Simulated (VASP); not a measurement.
# Cu (Fm-3m) in VASP: a series of runs

Runs on Cu. Level: r2SCAN. Tasks: single point.

All numbers are computed with VASP 6.6.1; they aren't measurements. Logs are shortened: lines on timing, memory, paths and dates and some standing lists are left out, and cuts for length are marked.

**1. The cell of the first run**

The structure is cubic, space group Fm-3m (No. 225). Conventional cell: a = 3.504 Å, b = 3.504 Å, c = 3.504 Å, α = 90.00°, β = 90.00°, γ = 90.00°. Within 3.3 Å of Cu (site symmetry m-3m) lie 12 Cu at 2.48 Å.

**2. Single point, r2SCAN (10.75 Å³/atom)**

Input file POSCAR:

```
Cu
1.0
    0.0000000000      1.7518219553      1.7518219553
    1.7518219553      0.0000000000      1.7518219553
    1.7518219553      1.7518219553      0.0000000000
Cu
1
Direct
    0.0000000000      0.0000000000      0.0000000000
```

Input file INCAR.step1:

```
SYSTEM = Cu
PREC = Accurate
ENCUT = 660
ISMEAR = 0
SIGMA = 0.1
LREAL = .FALSE.
LASPH = .TRUE.
NELM = 120
NBANDS = 12
GGA = PE
ALGO = Normal
EDIFF = 1E-5
LWAVE = .TRUE.
LCHARG = .FALSE.
GGA_COMPAT = .FALSE.
```

Input file INCAR.step2:

```
SYSTEM = Cu
PREC = Accurate
ENCUT = 660
EDIFF = 1E-6
ISMEAR = 0
SIGMA = 0.1
LREAL = .FALSE.
LASPH = .TRUE.
NELM = 120
ALGO = Normal
ISIF = 2
LWAVE = .FALSE.
LCHARG = .FALSE.
METAGGA = R2SCAN
LMIXTAU = .TRUE.
NBANDS = 12
ISTART = 1
GGA_COMPAT = .FALSE.
```

Input file KPOINTS:

```
regular mesh
0
G
  20 20 20
  0 0 0
```

Potentials or basis: VASP PAW PBE potentials, release 64 (Cu).

Launch:

```console
$ cat potpaw_PBE.64/Cu/POTCAR > POTCAR
$ cp INCAR.step1 INCAR
$ mpirun -np 1 vasp_std > vasp.out
$ cp INCAR.step2 INCAR
$ mpirun -np 1 vasp_std > vasp.out
```

OUTCAR:

```text
SYSTEM = Cu
   PREC = Accurate
   ENCUT = 660
   EDIFF = 1E-6
   ISMEAR = 0
   LREAL = .FALSE.
   LASPH = .TRUE.
   NELM = 120
   ISIF = 2
   METAGGA = R2SCAN
   ISTART = 1

 ion  position               nearest neighbor table
   1  0.000  0.000  0.000-

  LATTYP: Found a face centered cubic cell.
 ALAT       =     3.5036439106

  Lattice vectors:

 A1 = (   0.0000000000,   1.7518219553,   1.7518219553)
 A2 = (   1.7518219553,   0.0000000000,   1.7518219553)
 A3 = (   1.7518219553,   1.7518219553,   0.0000000000)

Analysis of symmetry for initial positions (statically):
=====================================================================
 Subroutine PRICEL returns:
 Original cell was already a primitive cell.

 Routine SETGRP: Setting up the symmetry group for a
 face centered cubic supercell.

 Subroutine GETGRP returns: Found 48 space group operations
 (whereof 48 operations were pure point group operations)
 out of a pool of 48 trial point group operations.

The static configuration has the point symmetry O_h .

Analysis of symmetry for dynamics (positions and initial velocities):
=====================================================================
 Subroutine PRICEL returns:
 Original cell was already a primitive cell.

 Routine SETGRP: Setting up the symmetry group for a
 face centered cubic supercell.

 Subroutine GETGRP returns: Found 48 space group operations
 (whereof 48 operations were pure point group operations)
 out of a pool of 48 trial point group operations.

The dynamic configuration has the point symmetry O_h .

 Subroutine INISYM returns: Found 48 space group operations
 (whereof 48 operations are pure point group operations),
 and found     1 'primitive' translations

----------------------------------------------------------------------------------------

                                     Primitive cell

  volume of cell :      10.7523

  direct lattice vectors                    reciprocal lattice vectors
     0.000000000  1.751821955  1.751821955    -0.285417133  0.285417133  0.285417133
     1.751821955  0.000000000  1.751821955     0.285417133 -0.285417133  0.285417133
     1.751821955  1.751821955  0.000000000     0.285417133  0.285417133 -0.285417133

  length of vectors
     2.477450368  2.477450368  2.477450368     0.494356976  0.494356976  0.494356976

  position of ions in fractional coordinates (direct lattice)
     0.000000000  0.000000000  0.000000000

  ion indices of the primitive-cell ions
   primitive index   ion index
                 1           1

----------------------------------------------------------------------------------------

 KPOINTS: regular mesh

Automatic generation of k-mesh.
 Grid dimensions read from file:
 generate k-points for:   20   20   20

 Generating k-lattice:

  Cartesian coordinates                     Fractional coordinates (reciprocal lattice)
    -0.014270857  0.014270857  0.014270857     0.050000000  0.000000000  0.000000000
     0.014270857 -0.014270857  0.014270857     0.000000000  0.050000000  0.000000000
     0.014270857  0.014270857 -0.014270857     0.000000000  0.000000000  0.050000000

  Length of vectors
     0.024717849  0.024717849  0.024717849

  Shift w.r.t. Gamma in fractional coordinates (k-lattice)
     0.000000000  0.000000000  0.000000000

 Subroutine IBZKPT returns following result:
 ===========================================

 Found    256 irreducible k-points:

 Following reciprocal coordinates:
            Coordinates               Weight
  0.000000  0.000000  0.000000      1.000000
  0.050000  0.000000  0.000000      8.000000
  0.100000  0.000000  0.000000      8.000000
  0.150000  0.000000  0.000000      8.000000
  0.200000  0.000000  0.000000      8.000000
  0.250000  0.000000  0.000000      8.000000
[... 16 lines left out ...]
 -0.400000  0.050000  0.000000     24.000000
 -0.350000  0.050000  0.000000     24.000000
 [... further k-points ...]
   k-points           NKPTS =    256   k-points in BZ     NKDIM =    256   number of bands    NBANDS=     12
   number of dos      NEDOS =    301   number of ions     NIONS =      1
   total plane-waves  NPLWV =  13824
   dimension x,y,z NGX =    24 NGY =   24 NGZ =   24
   dimension x,y,z NGXF=    48 NGYF=   48 NGZF=   48
   ions per type =               1
   NGX,Y,Z   is equivalent  to a cutoff of  16.10, 16.10, 16.10 a.u.
   NGXF,Y,Z  is equivalent  to a cutoff of  32.21, 32.21, 32.21 a.u.
 SYSTEM =  Cu
   PREC   = accura    normal or accurate (medium, high low for compatibility)
   ISTART =      1    job   : 0-new  1-cont  2-samecut
   ICHARG =      0    charge: 1-file 2-atom 10-const
   ISPIN  =      1    spin polarized calculation?
   LNONCOLLINEAR =      F non collinear calculations
   LSORBIT =      F    spin-orbit coupling
   LASPH  =      T    aspherical Exc in radial PAW
   ENCUT  =  660.0 eV  48.51 Ry    6.96 a.u.   5.19  5.19  5.19*2*pi/ulx,y,z
   NELM   =    120;   NELMIN=  2; NELMDL=  0     # of ELM steps
   EDIFF  = 0.1E-05   stopping-criterion for ELM
   LREAL  =      F    real-space projection
   EDIFFG = 0.1E-04   stopping-criterion for IOM
   NSW    =      0    number of steps for IOM
   IBRION =     -1    ionic relax: 0-MD 1-quasi-New 2-CG
   NFREE  =      0    steps in history (QN), initial steepest desc. (CG)
   ISIF   =      2    stress and relaxation
   ISYM   =      2    0-nonsym 1-usesym 2-fastsym
   POTIM  = 0.5000    time-step for ionic-motion
   TEBEG  =    0.0;   TEEND  =   0.0 temperature during run
   PSTRESS=    0.0 pullay stress
   NELECT =      11.0000    total number of electrons
   NUPDOWN=      -1.0000    fix difference up-down
   EMIN   =  10.00;   EMAX   =-10.00  energy-range for DOS
   EFERMI =   0.00;   METHOD = LEGACY
   ISMEAR =     0;   SIGMA  =   0.10  broadening in eV -4-tet -1-fermi 0-gaus
   EFERMI_NEDOS =   21; number of points for ismear=-14 and -15
   IALGO  =     38    algorithm
   IMIX   =      4    mixing-type and parameters
     AMIX     =   0.40;   BMIX     =  1.00
     AMIX_MAG =   1.60;   BMIX_MAG =  1.00
  volume/ion in A,a.u.               =      10.75        72.56
  Fermi-wavevector in a.u.,A,eV,Ry     =   1.649576  3.117247 37.022843  2.721102
  Thomas-Fermi vector in A             =   2.738673
   LORBIT       =      0    0 simple, 1 ext, 2 COOP (PROOUT), +10 PAW based schemes
   METAGGA = R2SCAN    functional components
   LHFCALC =     F    Hartree Fock is set to
   AEXX    =    0.0000 exact exchange contribution
   IVDW    =     0    specifies the selected vdW correction
   LEPSILON=     F    determine dielectric tensor
   LRPA    =     F    only Hartree local field effects (RPA)
 non-spin polarized calculation
 Gauss-broadening in eV      SIGMA  =   0.10
  energy-cutoff  :      660.00
  volume of cell :       10.75
 maximum number of plane-waves:       428
 NGX is ok and might be reduce to    24

 number of electron      11.0000001 magnetization

 Free energy of the ion-electron system (eV)
  ---------------------------------------------------
  ext. energy  EPLUGINS =         0.00000000
  ---------------------------------------------------
  free energy    TOTEN  =       -10.80155411 eV

  energy without entropy =      -10.80039790  energy(sigma->0) =      -10.80097600

 E-fermi :   8.5914     XC(G=0): -14.3880

 val. band max:        8.5682462581   @ k =  -0.4500   0.1000   0.0000
 cond. band min:       8.6065425402   @ k =   0.5000   0.2500   0.1000
 fundamental gap:      0.0382962821
 Fermi energy:         8.5914263176

 k-point     1 :       0.0000    0.0000    0.0000
  band No.  band energies     occupation
      1      -1.8241      2.00000
      2       5.1622      2.00000
      3       5.1622      2.00000
      4       5.1622      2.00000
      5       6.1090      2.00000
      6       6.1090      2.00000
      7      32.7659      0.00000
      8      36.5635      0.00000
      9      36.5635      0.00000
     10      36.5635      0.00000
     11      39.0712      0.00000
     12      39.0712      0.00000

 k-point     2 :       0.0500    0.0000    0.0000
  band No.  band energies     occupation
      1      -1.7227      2.00000
      2       5.1384      2.00000
      3       5.1827      2.00000
      4       5.1827      2.00000
      5       6.1006      2.00000
      6       6.1006      2.00000
      7      32.3570      0.00000
      8      35.0820      0.00000
      9      36.2222      0.00000
     10      36.2222      0.00000
     11      39.5437      0.00000
     12      39.5437      0.00000

 k-point     3 :       0.1000    0.0000    0.0000
  band No.  band energies     occupation
      1      -1.4215      2.00000
      2       5.0721      2.00000
      3       5.2372      2.00000
      4       5.2372      2.00000
      5       6.0816      2.00000
      6       6.0816      2.00000
      7      30.5461      0.00000
      8      33.9823      0.00000
      9      35.5775      0.00000
     10      35.5775      0.00000
     11      40.5340      0.00000
     12      40.5340      0.00000
[... 286 lines left out ...]
 k-point    23 :      -0.4000    0.0500    0.0000
  band No.  band energies     occupation
      1       2.6940      2.00000
      2       5.1162      2.00000
      3       5.1721      2.00000
      4       5.9342      2.00000
      5       6.6401      2.00000
      6       7.1438      2.00000
      7      14.8431      0.00000
      8      30.3141      0.00000
      9      32.5166      0.00000
     10      33.7053      0.00000
     11      36.4584      0.00000
     12      37.9928      0.00000

 k-point    24 :      -0.3500    0.0500    0.0000
  band No.  band energies     occupation
      1       2.3344      2.00000
      2       5.1773      2.00000
      3       5.2249      2.00000
      4       5.3468      2.00000
      5       6.4876      2.00000
      6       6.8143      2.00000
      7      16.8300      0.00000
      8      30.3221      0.00000
      9      32.8665      0.00000
     10      34.5354      0.00000
     11      36.5109      0.00000
     12      38.5011      0.00000

 [... further k-points ...]

------------------------ aborting loop because EDIFF is reached ----------------------------------------

  FORCE on cell =-STRESS in cart. coord.  units (eV):
  Direction    XX          YY          ZZ          XY          YZ          ZX
  --------------------------------------------------------------------------------------
  -------------------------------------------------------------------------------------
  Total        0.8294043      0.8294043      0.8294043     -0.0000000     -0.0000000      0.0000000
  in kB      123.5881959    123.5881959    123.5881959     -0.0000000     -0.0000000      0.0000000
  external PRESSURE =     123.5881959 kB  Pullay stress =       0.0000000 kB

 VOLUME and BASIS-vectors are now :
 -----------------------------------------------------------------------------
  energy-cutoff  :      660.00
  volume of cell :       10.75
      direct lattice vectors                 reciprocal lattice vectors
     0.000000000  1.751821955  1.751821955    -0.285417133  0.285417133  0.285417133
     1.751821955  0.000000000  1.751821955     0.285417133 -0.285417133  0.285417133
     1.751821955  1.751821955  0.000000000     0.285417133  0.285417133 -0.285417133

 POSITION                                       TOTAL-FORCE (eV/Angst)
 -----------------------------------------------------------------------------------
      0.00000      0.00000      0.00000         0.000000      0.000000      0.000000
 -----------------------------------------------------------------------------------
    total drift:                                0.000000      0.000000      0.000000

  FREE ENERGIE OF THE ION-ELECTRON SYSTEM (eV)
  ---------------------------------------------------
  free  energy   TOTEN  =       -10.8015541109 eV

  energy  without entropy=      -10.8003978976  energy(sigma->0) =      -10.80097600
```

It took 3.9 min on 1 thread of Intel Xeon 8481C, shared host; peak memory 0.18 GiB.

Results:

* Free energy: -10.8016 eV
* Pressure: 12.4 GPa
* Band gap on the k mesh: zero (an odd number of electrons rules out a gap without spin polarisation)

Caveat: the cell stands under pressure; the PAW data sets were made with another functional, which shifts forces and pressure a little.

**3. Single point, r2SCAN (11.10 Å³/atom)**

This run uses another cell than the first one, of 11.10 Å³/atom.

Input file POSCAR:

```
Cu
1.0
    0.0000000000      1.7702635416      1.7702635416
    1.7702635416      0.0000000000      1.7702635416
    1.7702635416      1.7702635416      0.0000000000
Cu
1
Direct
    0.0000000000      0.0000000000      0.0000000000
```

Input file INCAR.step1:

```
PREC = Accurate ; ENCUT = 660
ISMEAR = 0 ; SIGMA = 0.1
LREAL = F ; LASPH = T
NELM = 120 ; NBANDS = 12
GGA = PE ; ALGO = Normal
EDIFF = 1E-5 ; LWAVE = T
LCHARG = F ; GGA_COMPAT = F
```

Input file INCAR.step2:

```
PREC = Accurate ; ENCUT = 660
EDIFF = 1E-6 ; ISMEAR = 0
SIGMA = 0.1 ; LREAL = F
LASPH = T ; NELM = 120
ALGO = Normal ; ISIF = 2
LWAVE = F ; LCHARG = T
METAGGA = R2SCAN ; LMIXTAU = T
LELF = T ; LVHAR = T
NBANDS = 12 ; ISTART = 1
GGA_COMPAT = F
```

Input file KPOINTS:

```
Automatic mesh
0
Gamma
  20 20 20
```

Potentials or basis: VASP PAW PBE potentials, release 64 (Cu).

Launch:

```console
$ cat potpaw_PBE.64/Cu/POTCAR > POTCAR
$ cp INCAR.step1 INCAR
$ mpirun -np 1 vasp_std > vasp.out
$ cp INCAR.step2 INCAR
$ mpirun -np 1 vasp_std > vasp.out
```

It took 2.4 min on 1 thread of Intel Xeon 8481C, shared host; peak memory 0.18 GiB.

The run converged. Its results:

```yaml
Free_energy: -10.8215 eV
Pressure: 5.9 GPa
Band_gap_on_the_k_mesh: zero (an odd number of electrons rules out a gap without spin polarisation)
```

Levels at points of the mesh, in eV from the Fermi level:
| k point | band 3 | band 4 | band 5 | band 6 | band 7 | band 8 | band 9 | band 10 |
| --- | --- | --- | --- | --- | --- | --- | --- | --- |
| (0.00, 0.00, 0.00) | -3.31 | -3.31 | -2.41 | -2.41 | 23.92 | 27.46 | 27.46 | 27.46 |
| (0.50, 0.00, 0.00) | -3.36 | -1.77 | -1.77 | -1.21 | 4.33 | 22.40 | 24.19 | 24.19 |
| (0.50, 0.50, 0.00) | -1.80 | -1.60 | -1.60 | 1.57 | 7.91 | 14.30 | 14.30 | 18.82 |

Caveat: the cell stands under pressure; the PAW data sets were made with another functional, which shifts forces and pressure a little.

The gap in the log of VASP goes by the Fermi energy; the results here count the filled bands.